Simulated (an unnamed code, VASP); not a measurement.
One calculation of Cd, two programs

INCAR

```
SYSTEM = Cd
ALGO = Normal ; EDIFF = 1E-6
EDIFFG = -0.01 ; ENCUT = 600
GGA = PS ; IBRION = 2
ISIF = 3 ; ISMEAR = -1
LASPH = .True. ; LCHARG = .False.
LREAL = .False. ; LWAVE = .False.
NELM = 80 ; NSW = 80
PREC = Accurate ; SIGMA = 0.1
```

The input KPOINTS:

```
k-points
0
Gamma
  9 9 9
  0 0 0
```

The input POSCAR:

```
Cd
1.0
    0.0000000000      3.0772608027      3.0772608027
    3.0772608027      0.0000000000      3.0772608027
    3.0772608027      3.0772608027      0.0000000000
Cd
2
Direct
    0.1250000000      0.1250000000      0.1250000000
    0.8750000000      0.8750000000      0.8750000000
```

Input for the unnamed code:

```yaml
crystal:
  lattice:
    - [0.0, 3.0772608027, 3.0772608027]
    - [3.0772608027, 0.0, 3.0772608027]
    - [3.0772608027, 3.0772608027, 0.0]
  atoms:
    - { symbol: Cd, position: [0.125, 0.125, 0.125] }
    - { symbol: Cd, position: [0.875, 0.875, 0.875] }
hamiltonian:
  xc: pbesol
  pseudopotentials:
    kind: paw
    paw:
      Cd: "pseudopotentials/Cd.paw"
basis:
  ecutwfc: 420
  fft_grid_basis: typed
kpoints:
  mp_grid: { grid: [9, 9, 9], shift: [0, 0, 0] }
magnetization:
  spin_polarized: false
scf:
  occupations: { method: fermi_dirac, width: 0.1 }
relax:
  max_steps: 60
  f_tol: 0.01
  cell: {}
```

Alike in both runs: task relaxation of cell and atoms; functional PBEsol; k mesh 9 × 9 × 9; occupations fermi-dirac, width 0.1 eV; no spin polarisation.

|  | VASP | unnamed code |
| --- | --- | --- |
| version | VASP 6.6.1 | unnamed code |
| potentials or method | VASP PAW PBE potentials, release 64 (Cd), cutoff 600 eV | plane waves (420 eV) with PAW, scalar-relativistic |
| valence electrons in the cell | 24 | 40 |

```csv
,VASP,unnamed code,unnamed code less VASP
relaxed volume (Å³/atom),33.71,33.41,-0.296
relaxed cell length with the largest relative difference (Å),4.568,4.555,-0.0134
```

VASP's potentials were made for PBE, not for PBEsol, and the unnamed code warns of the same on its side. VASP's potentials hold 24 valence electrons a cell and the unnamed code's 40, so a difference there can come from the potentials and not from the codes.

Noted on VASP's run: the volume moved by over 15 %.
